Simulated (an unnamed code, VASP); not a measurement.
# One calculation of Sn, two programs

```
Sn
1.0
    -1.83781    1.83781    1.83781
     1.83781   -1.83781    1.83781
     1.83781    1.83781   -1.83781
Sn
1
Direct
  0.00000 0.00000 0.00000
```

Change from the starting cell: strain -0.030 along x and y, -0.030 along z, atoms carried along.

Alike in both runs: task single point; functional r2SCAN; k mesh 18 × 18 × 18; occupations gaussian, width 0.15 eV; no spin polarisation.

|  | VASP | unnamed code |
| --- | --- | --- |
| version | VASP 6.6.1 | unnamed code |
| potentials or method | VASP PAW PBE potentials, release 64 (Sn_d) | scalar-relativistic, plane waves, PAW |
| plane-wave cutoff (eV) | 520 | 500 |
| valence electrons in the cell | 14 | 14 |

VASP gave:

| Quantity | Value |
| --- | --- |
| gap on the k mesh at the Fermi level (eV) | none |
| pressure (GPa) | 5.3 |

Task: Estimate the unnamed code's values.

Result: gap on the k mesh at the Fermi level (eV): none; pressure (GPa): 5.2.

VASP's potentials were made for PBE, not for r2SCAN. A gap of «none» marks a metal or a gap that the smearing closes. With one functional, cell and mesh, what is left measures potentials, basis and numerics.

How long it took:

|  | VASP | unnamed code |
| --- | --- | --- |
| wall time | not given | 7.6 s |
| run on | 1 core | 1 thread |
| processor | AMD EPYC 7R43 (Zen 3) | AMD EPYC (Zen 3) |
| launch command | `mpirun -np 1 vasp_std > vasp.out` | `dft run input.yaml --threads 1 --pin off --max-ram 2560MiB --backend cpu --events-out ev --progress --plain --runs-dir out` |

Each run was timed once on a host shared with other jobs, which can slow it. A run may also have computed things that aren't shown. The unnamed code was a development build. These times show the scale of the cost.
